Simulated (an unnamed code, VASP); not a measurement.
# One calculation of Cs2B, two programs

```
Cs B
1.0
     0.00000    4.61419    4.61419
     4.61419    0.00000    4.61419
     4.61419    4.61419    0.00000
Cs B
4 2
Direct
  0.62500 0.62500 0.62500
  0.12500 0.62500 0.62500
  0.62500 0.62500 0.12500
  0.62500 0.12500 0.62500
  0.00000 0.00000 0.00000
  0.25000 0.25000 0.25000
```

Alike in both runs: task relaxation of cell and atoms; functional PBE; k mesh 4 × 4 × 4; occupations gaussian, width 0.1 eV; no spin polarisation.

|  | VASP | unnamed code |
| --- | --- | --- |
| version | VASP 6.6.1 | unnamed code |
| potentials or method | VASP PAW PBE potentials, release 64 (Cs_sv, B), cutoff 600 eV | scalar-relativistic, plane waves, PAW |
| valence electrons in the cell | 42 | 42 |

|  | VASP | unnamed code | unnamed code less VASP |
| --- | --- | --- | --- |
| gap on the k mesh at the Fermi level, each at its own relaxed structure (eV) | none | none | - |
| relaxed volume (Å³/atom) | 50.80 | 46.52 | -4.287 |
| relaxed length of the cell vector where the two differ most in proportion (Å) | 7.554 | 7.335 | -0.2187 |

A gap of «none» marks a metal or a gap that the smearing closes. One of these differences is far larger than is usual between the two programs; its cause wasn't traced.

Neither program's run includes spin-orbit coupling. Noted on VASP's run: the volume moved by over 15 %.

Cost of the runs:

- unnamed code: 26 s of wall time on 1 thread of an Arm Neoverse V1, started by `dft run input.yaml --threads 1 --pin off --max-ram 2560MiB --backend cpu --events-out ev --progress --plain --runs-dir out`.

Each time is that of a single run on a host shared with other jobs, which can slow it. The unnamed code's time covers its whole relaxation, of 6 steps. The unnamed code was a development build.
